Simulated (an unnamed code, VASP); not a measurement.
**One calculation of BP, two programs**

File INCAR:

```
ALGO = Normal ; DIPOL = 0.5 0.5 0.500
EDIFF = 1E-6 ; ENCUT = 420
GGA_COMPAT = False ; IDIPOL = 3
ISIF = 2 ; ISMEAR = 0
LASPH = True ; LCHARG = True
LDIPOL = True ; LELF = True
LREAL = False ; LVACPOTAV = True
LVHAR = True ; LWAVE = False
NBANDS = 11 ; NELM = 120
NELMDL = -8 ; PREC = Accurate
SIGMA = 0.02
```

File KPOINTS:

```
k-points
0
Gamma
  12 12 1
```

The input POSCAR:

```
BP
1.0
    2.9410000000      0.0000000000      0.0000000000
   -1.4705000000      2.5469807125      0.0000000000
    0.0000000000      0.0000000000     28.0000000000
B P
1 1
Direct
    0.3333333333      0.6666666667      0.5051071429
    0.6666666667      0.3333333333      0.4948928571
```

Input for the unnamed code:

```yaml
crystal:
  lattice:
    - [2.941, 0.0, 0.0]
    - [-1.4705, 2.5469807125, 0.0]
    - [0.0, 0.0, 28.0]
  atoms:
    - { symbol: B, position: [0.3333333333, 0.6666666667, 0.5051071429] }
    - { symbol: P, position: [0.6666666667, 0.3333333333, 0.4948928571] }
  periodic: [true, true, false]
basis:
  ecutwfc: 420
kpoints:
  mp_grid: { grid: [12, 12, 1] }
hamiltonian:
  xc: lda
scf:
  occupations: { method: gaussian, width: 0.02 }
output:
  forces: true
  stress: true
  eigenvalues: true
```

Alike in both runs: task single point; functional LDA; k mesh 12 × 12 × 1; occupations gaussian, width 0.02 eV; no spin polarisation.

|  | VASP | unnamed code |
| --- | --- | --- |
| version | VASP 6.6.1 | unnamed code |
| potentials or method | VASP PAW LDA potentials, release 64 (B, P), cutoff 420 eV | scalar-relativistic, plane waves, PAW |
| valence electrons in the cell | 8 | 8 |

VASP gave:

| Quantity | Value |
| --- | --- |
| gap on the k mesh at the Fermi level (eV) | 0.78 |
| least direct gap on the mesh (eV) | 0.78 |
| rms of the force components (eV/Å) | 0.130 |

Q: What did the unnamed code give for the same quantities?

A: gap on the k mesh at the Fermi level (eV): 0.77; least direct gap on the mesh (eV): 0.77; rms of the force components (eV/Å): 0.123.

LDA's correlation is that of Perdew and Zunger in VASP and of Perdew and Wang (1992) in the unnamed code. Atom by atom the forces differ by 0.008 eV/Å (rms over components).

Run times:

- unnamed code: 4.7 s of wall time on 1 thread of an Intel Xeon Platinum 8375C (Ice Lake), started by `dft run input.yaml --threads 1 --pin off --max-ram 3072MiB --backend cpu --events-out ev --progress --plain --runs-dir out`.

Each run was timed once on a shared host, so it is rough. A run may also have computed things that aren't shown. The unnamed code was a development build. These times show the scale of the cost.
